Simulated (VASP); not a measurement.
# RbCl (Fm-3m) in VASP: a series of runs

The runs below take RbCl through single point, with PBEsol.

Program: VASP 6.6.1. These are calculated values, not measurements. Logs are shortened: lines on timing, memory, paths and dates and some standing lists are left out, and cuts for length are marked.

## 1. The cell of the first run

The structure is cubic, space group Fm-3m (No. 225). The conventional cell has a = 6.398 Å, b = 6.398 Å, c = 6.398 Å, α = 90.00°, β = 90.00°, γ = 90.00°. Rb (site symmetry m-3m) has 6 Cl at 3.20 Å within 4.2 Å. Cl (site symmetry m-3m) has 6 Rb at 3.20 Å within 4.2 Å.

## 2. Single point, PBEsol (strained)

Contents of INCAR:

```
SYSTEM = RbCl
  ALGO = Normal
  EDIFF = 1E-6
  ENCUT = 500
  GGA = PS
  GGA_COMPAT = .FALSE.
  ISIF = 2
  ISMEAR = 0
  LASPH = .TRUE.
  LCHARG = .FALSE.
  LREAL = .FALSE.
  LWAVE = .FALSE.
  NBANDS = 15
  NELM = 120
  PREC = Accurate
  SIGMA = 0.02
```

Contents of KPOINTS:

```
k-points
0
G
  6 6 6
  0 0 0
```

Contents of POSCAR:

```
RbCl
1.0
    0.0000000000      3.1989271800      3.1989271800
    3.1989271800      0.0000000000      3.1989271800
    3.1989271800      3.1989271800      0.0000000000
Rb Cl
1 1
Direct
    0.0000000000      0.0000000000      0.0000000000
    0.5000000000      0.5000000000      0.5000000000
```

Potentials or basis: VASP PAW PBE potentials, release 64 (Rb_sv, Cl).

Launch:

```
$ cat potpaw_PBE.64/Rb_sv/POTCAR potpaw_PBE.64/Cl/POTCAR > POTCAR
$ mpirun -np 1 vasp_std > vasp.out
```

OUTCAR:

```text
SYSTEM = RbCl
   EDIFF = 1E-6
   ENCUT = 500
   GGA = PS
   ISIF = 2
   ISMEAR = 0
   LASPH = .TRUE.
   LREAL = .FALSE.
   NELM = 120
   PREC = Accurate

 ion  position               nearest neighbor table
   1  0.000  0.000  0.000-   2 3.20   2 3.20   2 3.20   2 3.20   2 3.20   2 3.20
   2  0.500  0.500  0.500-   1 3.20   1 3.20   1 3.20   1 3.20   1 3.20   1 3.20

  LATTYP: Found a face centered cubic cell.
 ALAT       =     6.3978543600

  Lattice vectors:

 A1 = (   0.0000000000,   3.1989271800,   3.1989271800)
 A2 = (   3.1989271800,   0.0000000000,   3.1989271800)
 A3 = (   3.1989271800,   3.1989271800,   0.0000000000)

Analysis of symmetry for initial positions (statically):
=====================================================================
 Subroutine PRICEL returns:
 Original cell was already a primitive cell.

 Routine SETGRP: Setting up the symmetry group for a
 face centered cubic supercell.

 Subroutine GETGRP returns: Found 48 space group operations
 (whereof 48 operations were pure point group operations)
 out of a pool of 48 trial point group operations.

The static configuration has the point symmetry O_h .

Analysis of symmetry for dynamics (positions and initial velocities):
=====================================================================
 Subroutine PRICEL returns:
 Original cell was already a primitive cell.

 Routine SETGRP: Setting up the symmetry group for a
 face centered cubic supercell.

 Subroutine GETGRP returns: Found 48 space group operations
 (whereof 48 operations were pure point group operations)
 out of a pool of 48 trial point group operations.

The dynamic configuration has the point symmetry O_h .

 Subroutine INISYM returns: Found 48 space group operations
 (whereof 48 operations are pure point group operations),
 and found     1 'primitive' translations

----------------------------------------------------------------------------------------

                                     Primitive cell

  volume of cell :      65.4701

  direct lattice vectors                    reciprocal lattice vectors
     0.000000000  3.198927180  3.198927180    -0.156302401  0.156302401  0.156302401
     3.198927180  0.000000000  3.198927180     0.156302401 -0.156302401  0.156302401
     3.198927180  3.198927180  0.000000000     0.156302401  0.156302401 -0.156302401

  length of vectors
     4.523966203  4.523966203  4.523966203     0.270723700  0.270723700  0.270723700

  position of ions in fractional coordinates (direct lattice)
     0.000000000  0.000000000  0.000000000
     0.500000000  0.500000000  0.500000000

  ion indices of the primitive-cell ions
   primitive index   ion index
                 1           1
                 2           2

----------------------------------------------------------------------------------------

 KPOINTS: k-points

Automatic generation of k-mesh.
 Grid dimensions read from file:
 generate k-points for:    6    6    6

 Generating k-lattice:

  Cartesian coordinates                     Fractional coordinates (reciprocal lattice)
    -0.026050400  0.026050400  0.026050400     0.166666667  0.000000000  0.000000000
     0.026050400 -0.026050400  0.026050400     0.000000000  0.166666667  0.000000000
     0.026050400  0.026050400 -0.026050400     0.000000000  0.000000000  0.166666667

  Length of vectors
     0.045120617  0.045120617  0.045120617

  Shift w.r.t. Gamma in fractional coordinates (k-lattice)
     0.000000000  0.000000000  0.000000000

 Subroutine IBZKPT returns following result:
 ===========================================

 Found     16 irreducible k-points:

 Following reciprocal coordinates:
            Coordinates               Weight
  0.000000  0.000000  0.000000      1.000000
  0.166667  0.000000  0.000000      8.000000
  0.333333  0.000000  0.000000      8.000000
  0.500000  0.000000  0.000000      4.000000
  0.166667  0.166667  0.000000      6.000000
  0.333333  0.166667  0.000000     24.000000
[... 8 lines left out ...]
 -0.333333  0.333333  0.166667     24.000000
 -0.333333  0.500000  0.166667     12.000000
   k-points           NKPTS =     16   k-points in BZ     NKDIM =     16   number of bands    NBANDS=     15
   number of dos      NEDOS =    301   number of ions     NIONS =      2
   total plane-waves  NPLWV =  46656
   dimension x,y,z NGX =    36 NGY =   36 NGZ =   36
   dimension x,y,z NGXF=    72 NGYF=   72 NGZF=   72
   ions per type =               1   1
   NGX,Y,Z   is equivalent  to a cutoff of  13.23, 13.23, 13.23 a.u.
   NGXF,Y,Z  is equivalent  to a cutoff of  26.46, 26.46, 26.46 a.u.
 SYSTEM =  RbCl
   PREC   = accura    normal or accurate (medium, high low for compatibility)
   ISTART =      0    job   : 0-new  1-cont  2-samecut
   ICHARG =      2    charge: 1-file 2-atom 10-const
   ISPIN  =      1    spin polarized calculation?
   LNONCOLLINEAR =      F non collinear calculations
   LSORBIT =      F    spin-orbit coupling
   LASPH  =      T    aspherical Exc in radial PAW
   ENCUT  =  500.0 eV  36.75 Ry    6.06 a.u.   8.25  8.25  8.25*2*pi/ulx,y,z
   NELM   =    120;   NELMIN=  2; NELMDL= -5     # of ELM steps
   EDIFF  = 0.1E-05   stopping-criterion for ELM
   LREAL  =      F    real-space projection
   EDIFFG = 0.1E-04   stopping-criterion for IOM
   NSW    =      0    number of steps for IOM
   IBRION =     -1    ionic relax: 0-MD 1-quasi-New 2-CG
   NFREE  =      0    steps in history (QN), initial steepest desc. (CG)
   ISIF   =      2    stress and relaxation
   ISYM   =      2    0-nonsym 1-usesym 2-fastsym
   POTIM  = 0.5000    time-step for ionic-motion
   TEBEG  =    0.0;   TEEND  =   0.0 temperature during run
   PSTRESS=    0.0 pullay stress
   NELECT =      16.0000    total number of electrons
   NUPDOWN=      -1.0000    fix difference up-down
   EMIN   =  10.00;   EMAX   =-10.00  energy-range for DOS
   EFERMI =   0.00;   METHOD = LEGACY
   ISMEAR =     0;   SIGMA  =   0.02  broadening in eV -4-tet -1-fermi 0-gaus
   EFERMI_NEDOS =   21; number of points for ismear=-14 and -15
   IALGO  =     38    algorithm
   IMIX   =      4    mixing-type and parameters
     AMIX     =   0.40;   BMIX     =  1.00
     AMIX_MAG =   1.60;   BMIX_MAG =  1.00
  volume/ion in A,a.u.               =      32.74       220.91
  Fermi-wavevector in a.u.,A,eV,Ry     =   1.023530  1.934191 14.253642  1.047613
  Thomas-Fermi vector in A             =   2.157268
   LORBIT       =      0    0 simple, 1 ext, 2 COOP (PROOUT), +10 PAW based schemes
   GGA     = PS    functional components
   LHFCALC =     F    Hartree Fock is set to
   AEXX    =    0.0000 exact exchange contribution
   IVDW    =     0    specifies the selected vdW correction
   LEPSILON=     F    determine dielectric tensor
   LRPA    =     F    only Hartree local field effects (RPA)
 non-spin polarized calculation
 Gauss-broadening in eV      SIGMA  =   0.02
  energy-cutoff  :      500.00
  volume of cell :       65.47
 maximum number of plane-waves:      1687
 NGX is ok and might be reduce to    36
   NGX = 17   NGY = 17   NGZ = 17

 number of electron      15.9999998 magnetization

 Free energy of the ion-electron system (eV)
  ---------------------------------------------------
  ext. energy  EPLUGINS =         0.00000000
  ---------------------------------------------------
  free energy    TOTEN  =        -6.87519683 eV

  energy without entropy =       -6.87519683  energy(sigma->0) =       -6.87519683

 E-fermi :  -1.4431     XC(G=0):  -7.8935

 val. band max:       -1.6151668900   @ k =   0.0000   0.0000   0.0000
 cond. band min:       3.4845841755   @ k =   0.0000   0.0000   0.0000
 fundamental gap:      5.0997510655
 Fermi energy:        -1.4431047809

 k-point     1 :       0.0000    0.0000    0.0000
  band No.  band energies     occupation
      1     -25.3026      2.00000
      2     -13.6684      2.00000
      3      -9.3621      2.00000
      4      -9.3621      2.00000
      5      -9.3621      2.00000
      6      -1.6152      2.00000
      7      -1.6152      2.00000
      8      -1.6152      2.00000
      9       3.4846      0.00000
     10       6.3162      0.00000
     11       6.3162      0.00000
     12       6.3162      0.00000
     13       7.3615      0.00000
     14       7.3615      0.00000
     15      10.5247      0.00000

 k-point     2 :       0.1667    0.0000    0.0000
  band No.  band energies     occupation
      1     -25.2962      2.00000
      2     -13.6934      2.00000
      3      -9.3656      2.00000
      4      -9.3656      2.00000
      5      -9.3484      2.00000
      6      -1.9251      2.00000
      7      -1.7309      2.00000
      8      -1.7309      2.00000
      9       4.1699      0.00000
     10       6.1434      0.00000
     11       6.6950      0.00000
     12       6.6950      0.00000
     13       7.8342      0.00000
     14       7.8342      0.00000
     15      11.6887      0.00000

 k-point     3 :       0.3333    0.0000    0.0000
  band No.  band energies     occupation
      1     -25.2835      2.00000
      2     -13.7427      2.00000
      3      -9.3724      2.00000
      4      -9.3724      2.00000
      5      -9.3218      2.00000
      6      -2.4296      2.00000
      7      -1.9469      2.00000
      8      -1.9469      2.00000
      9       5.5696      0.00000
     10       6.2165      0.00000
     11       7.7497      0.00000
     12       7.7497      0.00000
     13       9.0196      0.00000
     14       9.0196      0.00000
     15      11.7305      0.00000
[... 199 lines left out ...]
 k-point    15 :      -0.3333    0.3333    0.1667
  band No.  band energies     occupation
      1     -25.2716      2.00000
      2     -13.6874      2.00000
      3      -9.5593      2.00000
      4      -9.5471      2.00000
      5      -9.3399      2.00000
      6      -2.2600      2.00000
      7      -1.9234      2.00000
      8      -1.9010      2.00000
      9       6.0985      0.00000
     10       6.1795      0.00000
     11       8.2113      0.00000
     12       8.3125      0.00000
     13       9.7090      0.00000
     14      10.4192      0.00000
     15      10.7778      0.00000

 k-point    16 :      -0.3333    0.5000    0.1667
  band No.  band energies     occupation
      1     -25.2699      2.00000
      2     -13.6480      2.00000
      3      -9.6726      2.00000
      4      -9.5612      2.00000
      5      -9.3796      2.00000
      6      -2.0491      2.00000
      7      -1.8970      2.00000
      8      -1.7922      2.00000
      9       5.1648      0.00000
     10       7.0481      0.00000
     11       7.4912      0.00000
     12       8.5223      0.00000
     13       9.5009      0.00000
     14      10.5248      0.00000
     15      11.0961      0.00000

------------------------ aborting loop because EDIFF is reached ----------------------------------------

  FORCE on cell =-STRESS in cart. coord.  units (eV):
  Direction    XX          YY          ZZ          XY          YZ          ZX
  --------------------------------------------------------------------------------------
  -------------------------------------------------------------------------------------
  Total        0.5533534      0.5533534      0.5533534      0.0000000     -0.0000000     -0.0000000
  in kB       13.5416049     13.5416049     13.5416049      0.0000000     -0.0000000     -0.0000000
  external PRESSURE =      13.5416049 kB  Pullay stress =       0.0000000 kB

 VOLUME and BASIS-vectors are now :
 -----------------------------------------------------------------------------
  energy-cutoff  :      500.00
  volume of cell :       65.47
      direct lattice vectors                 reciprocal lattice vectors
     0.000000000  3.198927180  3.198927180    -0.156302401  0.156302401  0.156302401
     3.198927180  0.000000000  3.198927180     0.156302401 -0.156302401  0.156302401
     3.198927180  3.198927180  0.000000000     0.156302401  0.156302401 -0.156302401

 POSITION                                       TOTAL-FORCE (eV/Angst)
 -----------------------------------------------------------------------------------
      0.00000      0.00000      0.00000         0.000000      0.000000      0.000000
      3.19893      3.19893      3.19893         0.000000      0.000000     -0.000000
 -----------------------------------------------------------------------------------
    total drift:                                0.000000      0.000000      0.000000

  FREE ENERGIE OF THE ION-ELECTRON SYSTEM (eV)
  ---------------------------------------------------
  free  energy   TOTEN  =        -6.8751968273 eV

  energy  without entropy=       -6.8751968273  energy(sigma->0) =       -6.87519683
```

Wall time 36 s (1 thread of Intel Xeon 8259CL, shared host); peak memory 0.2 GiB.

What came out:

```yaml
Free_energy: -6.8752 eV
Pressure: 1.4 GPa
Band_gap_on_the_k_mesh: 5.10 eV
```

Levels at points of the mesh, in eV from the valence-band top:
```tsv
k point	band 5	band 6	band 7	band 8	band 9	band 10	band 11	band 12
(0.00, 0.00, 0.00)	-7.75	0.00	0.00	0.00	5.10	7.93	7.93	7.93
(0.50, 0.00, 0.00)	-7.69	-1.03	-0.43	-0.43	7.86	8.16	10.38	10.38
(0.50, 0.50, 0.00)	-7.89	-0.31	-0.09	-0.09	5.99	8.32	10.02	10.18
```

Caveat: the cell differs from its parent crystal (strained); the PAW data sets were made with another functional, which shifts forces and pressure a little.

## 3. Single point, PBEsol (strained)

Contents of INCAR:

```
PREC = Accurate ; ENCUT = 500
EDIFF = 1E-6 ; ISMEAR = 0
SIGMA = 0.02 ; LREAL = F
LASPH = T ; NELM = 120
ALGO = Normal ; ISIF = 2
LWAVE = F ; LCHARG = F
GGA = PS ; NBANDS = 15
GGA_COMPAT = F
```

Contents of KPOINTS:

```
regular mesh
0
Gamma
  6 6 6
```

Contents of POSCAR:

```
RbCl
1.0
    0.0000000000      3.2476443000      3.2476443000
    3.2476443000      0.0000000000      3.2476443000
    3.2476443000      3.2476443000      0.0000000000
Rb Cl
1 1
Direct
    0.0000000000      0.0000000000      0.0000000000
    0.5000000000      0.5000000000      0.5000000000
```

Potentials or basis: VASP PAW PBE potentials, release 64 (Rb_sv, Cl).

Launch:

```
$ cat potpaw_PBE.64/Rb_sv/POTCAR potpaw_PBE.64/Cl/POTCAR > POTCAR
$ mpirun -np 1 vasp_std > vasp.out
```

Wall time 22 s (1 thread of Intel Xeon 8259CL, shared host); peak memory 0.2 GiB.

Results (log left out):

```
Free energy            : -6.8922 eV
Pressure               : 0.4 GPa
Band gap on the k mesh : 4.96 eV
```

Levels at points of the mesh, in eV from the valence-band top:
| k point | band 6 | band 7 | band 8 | band 9 | band 10 | band 11 |
| --- | --- | --- | --- | --- | --- | --- |
| (0.00, 0.00, 0.00) | 0.00 | 0.00 | 0.00 | 4.96 | 7.92 | 7.92 |
| (0.50, 0.00, 0.00) | -0.95 | -0.39 | -0.39 | 7.72 | 8.00 | 10.23 |
| (0.50, 0.50, 0.00) | -0.32 | -0.10 | -0.10 | 6.05 | 8.12 | 9.77 |

Caveat: the cell differs from its parent crystal (strained); the PAW data sets were made with another functional, which shifts forces and pressure a little.

## 4. Single point, PBEsol (strained)

Contents of INCAR:

```
PREC = Accurate ; ENCUT = 500
EDIFF = 1E-6 ; ISMEAR = 0
SIGMA = 0.02 ; LREAL = False
LASPH = True ; NELM = 120
ALGO = Normal ; ISIF = 2
LWAVE = False ; LCHARG = False
GGA = PS ; NBANDS = 15
GGA_COMPAT = False
```

KPOINTS is that of step 3.

Contents of POSCAR:

```
RbCl
1.0
    0.0000000000      3.3360095600      3.3360095600
    3.3360095600      0.0000000000      3.3360095600
    3.3360095600      3.3360095600      0.0000000000
Rb Cl
1 1
Direct
    0.0000000000      0.0000000000      0.0000000000
    0.5000000000      0.5000000000      0.5000000000
```

Launch:

```
$ cat potpaw_PBE.64/Rb_sv/POTCAR potpaw_PBE.64/Cl/POTCAR > POTCAR
$ mpirun -np 1 vasp_std > vasp.out
```

It took 30 s on 1 thread of Intel Xeon 8259CL, shared host; peak memory 0.2 GiB.

It converged, with:

```
Free energy            : -6.8841 eV
Pressure               : -0.8 GPa
Band gap on the k mesh : 4.73 eV
```

Levels at points of the mesh, in eV from the valence-band top:
| k point | band 5 | band 6 | band 7 | band 8 | band 9 | band 10 | band 11 | band 12 |
| --- | --- | --- | --- | --- | --- | --- | --- | --- |
| (0.00, 0.00, 0.00) | -8.04 | 0.00 | 0.00 | 0.00 | 4.73 | 7.88 | 7.88 | 7.88 |
| (0.50, 0.00, 0.00) | -8.02 | -0.83 | -0.31 | -0.31 | 7.47 | 7.72 | 9.95 | 9.95 |
| (0.50, 0.50, 0.00) | -8.12 | -0.33 | -0.11 | -0.11 | 6.12 | 7.77 | 9.34 | 9.91 |

Caveat: the cell differs from its parent crystal (strained); the PAW data sets were made with another functional, which shifts forces and pressure a little.

## 5. Single point, PBEsol (strained)

Contents of INCAR:

```
ALGO     = Normal         # electronic algorithm
EDIFF    = 1E-6           # SCF threshold, eV
ENCUT    = 500            # plane-wave cutoff, eV
GGA      = PS             # functional
GGA_COMPAT= False        
ISIF     = 2              # what is computed and relaxed
ISMEAR   = 0              # smearing method
LASPH    = True           # aspherical terms in the spheres
LCHARG   = False          # write CHGCAR
LREAL    = False          # projectors in reciprocal space
LWAVE    = False          # write WAVECAR
NBANDS   = 15             # bands
NELM     = 120            # most SCF steps
PREC     = Accurate       # precision mode
SIGMA    = 0.02           # smearing width, eV
```

Contents of KPOINTS:

```
k-points
0
Gamma
  6 6 6
```

Contents of POSCAR:

```
RbCl
1.0
    0.0000000000      3.3721545200      3.3721545200
    3.3721545200      0.0000000000      3.3721545200
    3.3721545200      3.3721545200      0.0000000000
Rb Cl
1 1
Direct
    0.0000000000      0.0000000000      0.0000000000
    0.5000000000      0.5000000000      0.5000000000
```

Launch:

```
$ cat potpaw_PBE.64/Rb_sv/POTCAR potpaw_PBE.64/Cl/POTCAR > POTCAR
$ mpirun -np 1 vasp_std > vasp.out
```

Run time: 30 s. Hardware: 1 thread of Intel Xeon 8259CL, shared host; peak memory 0.2 GiB.

It converged, with:

```yaml
Free_energy: -6.8691 eV
Pressure: -1.2 GPa
Band_gap_on_the_k_mesh: 4.64 eV
```

Levels at points of the mesh, in eV from the valence-band top:
| k point | band 6 | band 7 | band 8 | band 9 | band 10 | band 11 |
| --- | --- | --- | --- | --- | --- | --- |
| (0.00, 0.00, 0.00) | 0.00 | 0.00 | 0.00 | 4.64 | 7.86 | 7.86 |
| (0.50, 0.00, 0.00) | -0.78 | -0.29 | -0.29 | 7.37 | 7.61 | 9.83 |
| (0.50, 0.50, 0.00) | -0.33 | -0.11 | -0.11 | 6.14 | 7.63 | 9.18 |

Caveat: the cell differs from its parent crystal (strained); the PAW data sets were made with another functional, which shifts forces and pressure a little.

## 6. The runs side by side

```csv
cell,gap on the mesh (eV),pressure (GPa)
"a = 4.524 Å, angles 60.0°, 2 atoms",5.10,1.4
"a = 4.593 Å, angles 60.0°, 2 atoms",4.96,0.4
"a = 4.718 Å, angles 60.0°, 2 atoms",4.73,-0.8
"a = 4.769 Å, angles 60.0°, 2 atoms",4.64,-1.2
```

Alike in all rows: task single point; level PBEsol; potentials or basis VASP PAW PBE potentials, release 64 (Rb_sv, Cl); no spin polarisation; k mesh 6 × 6 × 6; cutoff (eV) 500; smearing gaussian 0.02 eV.

Caveats: the PAW data sets were made with another functional, which shifts forces and pressure a little.

Total energies depend on the potentials used, so only differences within one code and one set of settings carry meaning.
